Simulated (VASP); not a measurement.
**ZrO2: relaxation of cell and atoms with r2SCAN**

The system is ZrO2.

```
Zr O
1.0
     3.59610    0.00000    0.00000
     0.00000    3.59610    0.00000
     0.00000    0.00000    5.17700
Zr O
2 4
Cartesian
  0.0000 0.0000 0.0000
  1.7980 1.7980 2.5885
  0.0000 1.7980 1.0509
  0.0000 1.7980 3.6394
  1.7980 0.0000 1.5376
  1.7980 0.0000 4.1261
```

```yaml
Program: VASP 6.6.1
Task: relaxation of cell and atoms
Functional: r2SCAN
Potentials_or_basis: VASP PAW PBE potentials, release 64 (Zr_sv, O)
Cutoff: 660 eV
k_mesh: 8 × 8 × 6
Occupations: fermi-dirac, width 0.1 eV
Spin: no spin polarisation
Dipole_correction: no
Further_INCAR_settings: ALGO = Normal; EDIFF = 1e-07; IBRION = 2; EDIFFG = -0.002; NSW = 100; ISIF = 3
```

| Quantity | Value |
| --- | --- |
| Relaxed volume | 11.29 Å³/atom |
| Relaxed cell | a = 3.602 Å, b = 3.602 Å, c = 5.221 Å, α = 90.00°, β = 90.00°, γ = 90.00° |
| Space group after relaxing (to 0.1 Å) | P4_2/nmc (No. 137) |
| Energy gained by relaxing | 1.1 meV/atom |
| Ionic steps | 22 |
| Pressure after relaxing | 0.0 GPa |
| Band gap on the k mesh | 4.58 eV (least direct gap 4.68 eV) |

The path:
| step | energy change (eV) | largest force (eV/Å) | pressure (GPa) | volume (Å³) |
| --- | --- | --- | --- | --- |
| 1 | 0.0000 | 0.0408 | 1.58 | 66.95 |
| 2 | 0.0012 | 0.1185 | -2.25 | 68.02 |
| 3 | -0.0026 | 0.0771 | -0.12 | 67.43 |
| 4 | -0.0026 | 0.0767 | -0.26 | 67.45 |
| 5 | -0.0039 | 0.0713 | -0.15 | 67.48 |
| 6 | -0.0046 | 0.0634 | -0.02 | 67.53 |
| 7 | -0.0057 | 0.0432 | 0.12 | 67.54 |
| 8 | -0.0066 | 0.0000 | 0.40 | 67.57 |
| 9 | -0.0067 | 0.0046 | -0.33 | 67.81 |
| 10 | -0.0067 | 0.0033 | -0.04 | 67.71 |
| 11 | -0.0068 | 0.0042 | -0.03 | 67.73 |
| 12 | -0.0068 | 0.0032 | -0.04 | 67.73 |
| 13 | -0.0068 | 0.0041 | -0.03 | 67.73 |
| 14 | -0.0068 | 0.0015 | 0.06 | 67.71 |
| 15 | -0.0068 | 0.0031 | 0.02 | 67.72 |
| 16 | -0.0068 | 0.0029 | 0.02 | 67.72 |
| 17 | -0.0068 | 0.0008 | 0.03 | 67.73 |
| 18 | -0.0068 | 0.0010 | 0.02 | 67.72 |
| 19 | -0.0068 | 0.0011 | 0.02 | 67.72 |
| 20 | -0.0068 | 0.0014 | 0.02 | 67.72 |
| 21 | -0.0068 | 0.0009 | 0.02 | 67.72 |
| 22 | -0.0068 | 0.0006 | -0.01 | 67.74 |

Final structure:
```xyz
6
Lattice="3.6019 0.0000 0.0000 0.0000 3.6019 0.0000 0.0000 0.0000 5.2211" Properties=species:S:1:pos:R:3 pbc="T T T"
Zr    0.0000    0.0000    0.0000
Zr    1.8009    1.8009    2.6105
O     0.0000    1.8009    1.0341
O     0.0000    1.8009    3.6447
O     1.8009    0.0000    1.5764
O     1.8009    0.0000    4.1869
```

Levels at points of the mesh, in eV from the valence-band top:
| k point | band 22 | band 23 | band 24 | band 25 | band 26 | band 27 |
| --- | --- | --- | --- | --- | --- | --- |
| (0.00, 0.00, 0.00) | -0.14 | -0.10 | -0.10 | 4.58 | 5.08 | 5.78 |
| (0.50, 0.00, 0.00) | -1.44 | -0.11 | -0.11 | 4.96 | 4.96 | 5.92 |
| (0.50, 0.50, 0.00) | -0.81 | -0.40 | -0.40 | 5.66 | 5.66 | 5.96 |
| (0.00, 0.00, 0.50) | -0.55 | -0.02 | -0.02 | 5.13 | 5.13 | 5.74 |
| (0.50, 0.00, 0.50) | -1.31 | -0.86 | -0.86 | 5.07 | 5.07 | 5.39 |
| (0.50, 0.50, 0.50) | -1.45 | -0.07 | -0.07 | 5.68 | 5.68 | 6.19 |

Wall time 110 min on 1 thread of Intel(R) Xeon(R) Platinum 8259CL CPU @ 2.50GHz (Skylake/Cascade Lake) (shared host), peak memory 0.32 GiB.

Caveat: the PAW data sets were made with another functional, which shifts forces and pressure a little. Zero-point motion and thermal expansion aren't in these numbers.
